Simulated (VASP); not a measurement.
A run of VASP 6.6.1 is set up as follows.

INCAR

```
SYSTEM = AlPH2
PREC = Accurate
ENCUT = 400
EDIFF = 1E-6
ISMEAR = 0
SIGMA = 0.1
LREAL = .False.
LASPH = .True.
NELM = 120
ALGO = Normal
ISIF = 2
LWAVE = .False.
LCHARG = .False.
LDIPOL = .True.
IDIPOL = 3
DIPOL = 0.5 0.5 0.501
GGA = PE
IVDW = 12
NBANDS = 13
GGA_COMPAT = .False.
NELMDL = -8
```

File KPOINTS:

```
regular mesh
0
Gamma
  6 6 1
  0 0 0
```

Contents of POSCAR:

```
AlPH2
1.0
    3.9064434936      0.0000000000      0.0000000000
   -1.9532217468      3.3830793039      0.0000000000
    0.0000000000      0.0000000000     32.0000000000
Al P H
1 1 2
Direct
    0.3333333333      0.6666666667      0.5121913024
    0.6666666667      0.3333333333      0.4874453339
    0.3333333333      0.6666666667      0.5617460086
    0.6666666667      0.3333333333      0.4429923551
```

Potentials or basis: VASP PAW PBE potentials, release 64 (Al, P, H).

Run with:

```console
$ cat potpaw_PBE.64/Al/POTCAR potpaw_PBE.64/P/POTCAR potpaw_PBE.64/H/POTCAR > POTCAR
$ mpirun -np 1 vasp_std > vasp.out
```

Problem. What does it give for the dispersion energy per atom?

Solution. -0.087 eV.

Problem. Predict the largest force.

Solution. 0.021 eV/Å.

Problem. Predict the band gap on the k mesh.

Solution. 3.19 eV.

Forces in eV/Å, atoms in the order of the input:
```
Al   0.000  0.000 -0.011
P    0.000  0.000 -0.016
H    0.000  0.000  0.007
H    0.000  0.000  0.021
```

Timing: the PBE+D3(BJ) single point behind this (4 atoms in its input) took 64 s of wall time on one MPI rank of Intel Xeon 8481C. The host was shared, so the time is rough.
